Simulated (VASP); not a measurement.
Wanted: the native input for a VASP 6.6.1 run.

| Property | Result |
| --- | --- |
| Task | single point |
| Functional | PBE |
| Potentials or basis | VASP PAW PBE potentials, release 64 (Zr_sv, Pb_d, O) |
| Cutoff | 600 eV |
| k mesh | 4 × 4 × 2 |
| Occupations | gaussian, width 0.15 eV |
| Spin | no spin polarisation |
| Dipole correction | no |
| Further INCAR settings | ALGO = Normal; EDIFF = 1e-06; NBANDS = 45 |

The structure of ZrPb2O5 lies in POSCAR:

```
ZrPb2O5
1.0
    3.5823978915      0.0000000000      0.0000000000
   -1.7911989457      3.1024475805      0.0000000000
    0.0000000000      0.0000000000     10.1032876287
Zr Pb O
1 2 5
Direct
    0.0000000000      0.0000000000      0.0000000000
    0.6666666667      0.3333333333      0.3327029460
    0.3333333333      0.6666666667      0.6672970540
    0.0000000000      0.0000000000      0.7690129700
    0.0000000000      0.0000000000      0.2309870300
    0.3333333333      0.6666666667      0.9259193515
    0.6666666667      0.3333333333      0.0740806485
    0.0000000000      0.0000000000      0.5000000000
```

The input as run:

INCAR

```
ALGO = Normal
EDIFF = 1E-6
ENCUT = 600
GGA = PE
GGA_COMPAT = F
ISIF = 2
ISMEAR = 0
LASPH = T
LCHARG = F
LREAL = F
LWAVE = F
NBANDS = 45
NELM = 120
PREC = Accurate
SIGMA = 0.15
```

KPOINTS

```
k-points
0
Gamma
  4 4 2
```

Potentials or basis: VASP PAW PBE potentials, release 64 (Zr_sv, Pb_d, O).

The run is started by

```bash
$ cat potpaw_PBE.64/Zr_sv/POTCAR potpaw_PBE.64/Pb_d/POTCAR potpaw_PBE.64/O/POTCAR > POTCAR
$ mpirun -np 1 vasp_std > vasp.out
```

Results of the run:

```
Pressure               : 0.3 GPa
Largest force          : 0.028 eV/Å
Band gap on the k mesh : zero (bands 35 and 36 overlap by 0.42 eV)
```

Caveat: the k points lie up to 0.51 Å⁻¹ apart; spin-orbit coupling is left out, which moves the levels of the heavy elements.

It took 97 s on 1 thread of Intel Xeon 8481C, on a shared host, peak memory 0.28 GiB.
